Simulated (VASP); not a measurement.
# AlAs (Imm2) in VASP: G0W0 quasiparticle levels with PBEsol

Aim: the G0W0 quasiparticle levels of AlAs with PBEsol.

Program: VASP 6.6.1. These are calculated values, not measurements. Logs are shortened: lines on timing, memory, paths and dates and some standing lists are left out, and cuts for length are marked.

## 1. The cell of the first run

It takes space group Imm2 (No. 44, orthorhombic). Conventional cell: a = 3.972 Å, b = 4.013 Å, c = 5.702 Å, α = 90.00°, β = 90.00°, γ = 90.00°. Al (site symmetry mm2) has 4 As at 2.45 to 2.46 Å within 3.2 Å. As (site symmetry mm2) has 4 Al at 2.45 to 2.46 Å within 3.2 Å.

## 2. G0W0 quasiparticle levels, PBEsol

Contents of POSCAR:

```
AlAs
1.0
   -0.0145656817      2.8233923791      2.8509932917
    2.8233923791     -0.0145656817      2.8509932917
    2.8088266974      2.8088266974      0.0000000000
Al As
1 1
Direct
   -0.0007879929     -0.0007879929      0.0007879929
    0.2507879929      0.2507879929      0.2492120071
```

Contents of INCAR.step1:

```
ALGO     = Normal         # electronic algorithm
EDIFF    = 1E-8           # SCF threshold, eV
ENCUT    = 500            # plane-wave cutoff, eV
GGA      = PS             # functional
ISMEAR   = 0              # smearing method
LASPH    = T              # aspherical terms in the spheres
LCHARG   = F              # write CHGCAR
LREAL    = F              # projectors in reciprocal space
LWAVE    = T              # write WAVECAR
NELM     = 60             # most SCF steps
PREC     = Accurate       # precision mode
SIGMA    = 0.01           # smearing width, eV
```

Contents of INCAR.step2:

```
ALGO     = Exact          # electronic algorithm
EDIFF    = 1E-8           # SCF threshold, eV
ENCUT    = 500            # plane-wave cutoff, eV
GGA      = PS             # functional
ISMEAR   = 0              # smearing method
ISTART   = 1            
LASPH    = T              # aspherical terms in the spheres
LCHARG   = F              # write CHGCAR
LOPTICS  = T              # frequency-dependent dielectric function
LREAL    = F              # projectors in reciprocal space
LWAVE    = T              # write WAVECAR
NBANDS   = 107            # bands
NELM     = 1              # most SCF steps
PREC     = Accurate       # precision mode
SIGMA    = 0.01           # smearing width, eV
```

Contents of INCAR.step3:

```
ALGO     = EVGW0          # electronic algorithm
EDIFF    = 1E-8           # SCF threshold, eV
ENCUT    = 500            # plane-wave cutoff, eV
ENCUTGW  = 100.0          # cutoff of the response function
GGA      = PS             # functional
ISMEAR   = 0              # smearing method
ISTART   = 1            
LASPH    = T              # aspherical terms in the spheres
LCHARG   = F              # write CHGCAR
LREAL    = F              # projectors in reciprocal space
LWAVE    = F              # write WAVECAR
NBANDS   = 107            # bands
NBANDSGW = 12           
NELMGW   = 1            
NOMEGA   = 48             # frequency points
PREC     = Accurate       # precision mode
PRECFOCK = Fast         
SIGMA    = 0.01           # smearing width, eV
```

Contents of KPOINTS:

```
k-points
0
Gamma
  4 4 4
```

Potentials or basis: VASP PAW PBE potentials, release 64 (Al_GW, As_GW).

The run is started by

```
$ cat potpaw_PBE.64/Al_GW/POTCAR potpaw_PBE.64/As_GW/POTCAR > POTCAR
$ cp INCAR.step1 INCAR
$ mpirun -np 1 vasp_std > vasp.out
$ cp INCAR.step2 INCAR
$ mpirun -np 1 vasp_std > vasp.out
$ cp INCAR.step3 INCAR
$ mpirun -np 1 vasp_std > vasp.out
```

OUTCAR:

```text
EDIFF = 1E-8
   ENCUT = 500
   ENCUTGW = 100.0
   GGA = PS
   ISMEAR = 0
   ISTART = 1
   LASPH = T
   LREAL = F
   NELMGW = 1
   PREC = Accurate
   PRECFOCK = Fast

 ion  position               nearest neighbor table
   1  0.999  0.999  0.001-   2 2.45   2 2.45   2 2.46   2 2.46
   2  0.251  0.251  0.249-   1 2.45   1 2.45   1 2.46   1 2.46

  LATTYP: Found a body centered orthorhombic cell.
 ALAT       =     3.9722808098
 B/A-ratio  =     1.0103713638
 C/A-ratio  =     1.4354439820

  Lattice vectors:

 A1 = (   0.0145656817,  -2.8233923791,  -2.8509932917)
 A2 = (  -0.0145656817,   2.8233923791,  -2.8509932917)
 A3 = (   2.8233923791,  -0.0145656817,   2.8509932917)

Analysis of symmetry for initial positions (statically):
=====================================================================
 Subroutine PRICEL returns:
 Original cell was already a primitive cell.

 Routine SETGRP: Setting up the symmetry group for a
 body centered orthorhombic supercell.

 Subroutine GETGRP returns: Found  4 space group operations
 (whereof  4 operations were pure point group operations)
 out of a pool of  8 trial point group operations.

The static configuration has the point symmetry C_2v.

Analysis of symmetry for dynamics (positions and initial velocities):
=====================================================================
 Subroutine PRICEL returns:
 Original cell was already a primitive cell.

 Routine SETGRP: Setting up the symmetry group for a
 body centered orthorhombic supercell.

 Subroutine GETGRP returns: Found  4 space group operations
 (whereof  4 operations were pure point group operations)
 out of a pool of  8 trial point group operations.

The dynamic configuration has the point symmetry C_2v.

 Subroutine INISYM returns: Found  4 space group operations
 (whereof  4 operations are pure point group operations),
 and found     1 'primitive' translations

[... 86 lines left out ...]
   NELM   =     60;   NELMIN=  2; NELMDL=  0     # of ELM steps
   EDIFF  = 0.1E-07   stopping-criterion for ELM
   LREAL  =      F    real-space projection
   EDIFFG = 0.1E-06   stopping-criterion for IOM
   NSW    =      0    number of steps for IOM
   IBRION =     -1    ionic relax: 0-MD 1-quasi-New 2-CG
   NFREE  =      0    steps in history (QN), initial steepest desc. (CG)
   ISIF   =      0    stress and relaxation
   ISYM   =      3    0-nonsym 1-usesym 2-fastsym
   POTIM  = 0.5000    time-step for ionic-motion
   TEBEG  =    0.0;   TEEND  =   0.0 temperature during run
   PSTRESS=    0.0 pullay stress
   NELECT =       8.0000    total number of electrons
   NUPDOWN=      -1.0000    fix difference up-down
   EMIN   =  10.00;   EMAX   =-10.00  energy-range for DOS
   EFERMI =   0.00;   METHOD = LEGACY
   ISMEAR =     0;   SIGMA  =   0.01  broadening in eV -4-tet -1-fermi 0-gaus
   EFERMI_NEDOS =   21; number of points for ismear=-14 and -15
   IALGO  =     38    algorithm
   IMIX   =      4    mixing-type and parameters
     AMIX     =   0.40;   BMIX     =  1.00
     AMIX_MAG =   1.60;   BMIX_MAG =  1.00
  volume/ion in A,a.u.               =      22.73       153.36
  Fermi-wavevector in a.u.,A,eV,Ry     =   0.917457  1.733743 11.452400  0.841728
  Thomas-Fermi vector in A             =   2.042428
   LORBIT       =      0    0 simple, 1 ext, 2 COOP (PROOUT), +10 PAW based schemes
   GGA     = PS    functional components
   LHFCALC =     T    Hartree Fock is set to
   PRECFOCK=fast      Normal, Fast or Accurate (Low or Medium for compatibility)
   ENCUT4O =  -1.0   cutoff for four orbital integrals eV
   NKREDX  =     1    reduce k-point grid by
   NKREDY  =     1    reduce k-point grid by
   NKREDZ  =     1    reduce k-point grid by
   AEXX    =    1.0000 exact exchange contribution
   HFSCREEN=    0.0000 screening length (either q_TF or 0.3 A-1)
   HFSCREENC=   0.0000 screening length for correlation (either q_TF or 0.3 A-1)
   ENCUTFOCK=  -1.0 apply spherical cutoff to Coloumb kernel
   IVDW    =     0    specifies the selected vdW correction
   LEPSILON=     F    determine dielectric tensor
   LRPA    =     F    only Hartree local field effects (RPA)
   LRPAFORCE           =     F    calculate RPA forces
   ENCUTGW             = 100.0    cutoff for response function in eV
   ENCUTGWSOFT         =  80.0    soft cutoff for Coulomb kernel in GW response function in eV
   ENCUTLF             =  -1.0    cutoff for local field effects
   NELMGW              =     1    number of iterations in solving QP/BSE equation
   NELMHF              =     1    number of iterations in the inner HF iteration
   NKREDLFX            =     1    NKREDLFY  =   1   NKREDLFZ  =   1
 non-spin polarized calculation
 Gauss-broadening in eV      SIGMA  =   0.01
  energy-cutoff  :      500.00
  volume of cell :       45.45
 maximum number of plane-waves:      1171
 NGX is ok and might be reduce to    30
  NGX = 16; NGY = 16; NGZ = 16
   NGX = 15   NGY = 15   NGZ = 15
 maximum number of plane-waves:       113
 NGX is ok and might be reduce to    14

 QP shifts <psi_nk| G(iteration)W_0 |psi_nk>: iteration 1
 for sc-GW calculations column KS-energies equals QP-energies in previous step
 and V_xc(KS)=  KS-energies - (<T + V_ion + V_H > + <T+V_H+V_ion>^1  + <V_x>^1)

 k-point   1 :       0.0000    0.0000    0.0000
  band No.  KS-energies  QP-energies   sigma(KS)   V_xc(KS)     V^pw_x(r,r')   Z            occupation Imag(sigma)

      1      -8.5187      -8.9228     -11.5853     -10.9633     -17.8632       0.6497       2.0000       1.1417
      2       3.3284       2.8851     -11.9089     -11.3319     -13.2697       0.7683       2.0000       0.0762
      3       3.3326       2.8898     -11.8867     -11.3103     -13.2435       0.7681       2.0000       0.0761
      4       3.4238       2.9832     -11.9146     -11.3416     -13.2706       0.7690       2.0000       0.0770
      5       5.2940       5.8608      -9.3148     -10.0510      -5.5155       0.7699       0.0000      -0.0757
      6       7.5255       7.7940      -8.8552      -9.2113      -4.5532       0.7539       0.0000      -0.1025
      7       7.6032       7.8725      -8.8702      -9.2281      -4.5500       0.7524       0.0000      -0.1031
      8       7.6437       7.9137      -8.8686      -9.2274      -4.5359       0.7522       0.0000      -0.1052
      9      12.0319      12.1809      -7.5813      -7.7783      -2.2660       0.7566       0.0000      -0.2986
     10      12.2330      12.4643      -8.8370      -9.1470      -3.6708       0.7461       0.0000      -0.2356
     11      12.4148      12.6439      -8.8518      -9.1596      -3.6480       0.7443       0.0000      -0.2462
     12      14.4654      14.5164      -7.7354      -7.8036      -2.0167       0.7483       0.0000      -0.5193
[... 260 lines left out ...]
      1      -6.4930      -6.7724     -12.3172     -11.9139     -17.8570       0.6927       2.0000       0.8469
      2      -1.7341      -2.2833     -10.8493     -10.0654     -14.0113       0.7005       2.0000       0.2354
      3       0.1412      -0.4284     -10.7311      -9.9543     -12.9507       0.7332       2.0000       0.1263
      4       0.4912      -0.0539     -10.5999      -9.8629     -12.5648       0.7396       2.0000       0.1072
      5       7.5126       7.6974      -8.7554      -8.9988      -4.6617       0.7594       0.0000      -0.1017
      6       8.8760       9.1911      -8.5965      -9.0189      -3.7294       0.7460       0.0000      -0.1592
      7       8.8789       9.2763      -9.5323     -10.0634      -4.9482       0.7482       0.0000      -0.1370
      8       9.2333       9.3973      -8.5021      -8.7192      -3.9498       0.7554       0.0000      -0.1319
      9      13.9744      14.2618      -9.3996      -9.7977      -3.3346       0.7221       0.0000      -0.5202
     10      15.7146      16.0006      -9.7571     -10.1463      -3.7062       0.7348       0.0000      -0.5895
     11      15.9598      16.2420      -9.1545      -9.5374      -3.0022       0.7369       0.0000      -0.6677
     12      17.3637      17.6784      -9.3665      -9.7934      -3.1997       0.7373       0.0000      -0.7131
```

OUTCAR.step1:

```text
EDIFF = 1E-8
   ENCUT = 500
   GGA = PS
   ISMEAR = 0
   LASPH = T
[... 412 lines left out ...]
 -----------------------------------------------------------------------------------
      2.80883      2.80883      5.69749         0.000000      0.000000      0.003692
      1.40441      1.40441      1.42999        -0.000000     -0.000000     -0.003692
 -----------------------------------------------------------------------------------
    total drift:                               -0.000000     -0.000000      0.000007

  FREE ENERGIE OF THE ION-ELECTRON SYSTEM (eV)
  ---------------------------------------------------
  free  energy   TOTEN  =        -9.9521081813 eV

  energy  without entropy=       -9.9521081813  energy(sigma->0) =       -9.95210818
```

Run time: 1.9 min. Hardware: 1 thread of Intel Xeon 6975P-C (Granite Rapids), shared host; peak memory 0.63 GiB.

Results:

```
Quasiparticle gap                                   : 1.81 eV
Least direct quasiparticle gap                      : 2.88 eV
Band gap of the starting levels on the mesh         : 1.21 eV
Least direct gap of the starting levels on the mesh : 1.87 eV
```

Caveat: the k points lie up to 0.48 Å⁻¹ apart; bands, screening cutoff and mesh are small and nothing is extrapolated, so the quasiparticle values aren't converged.
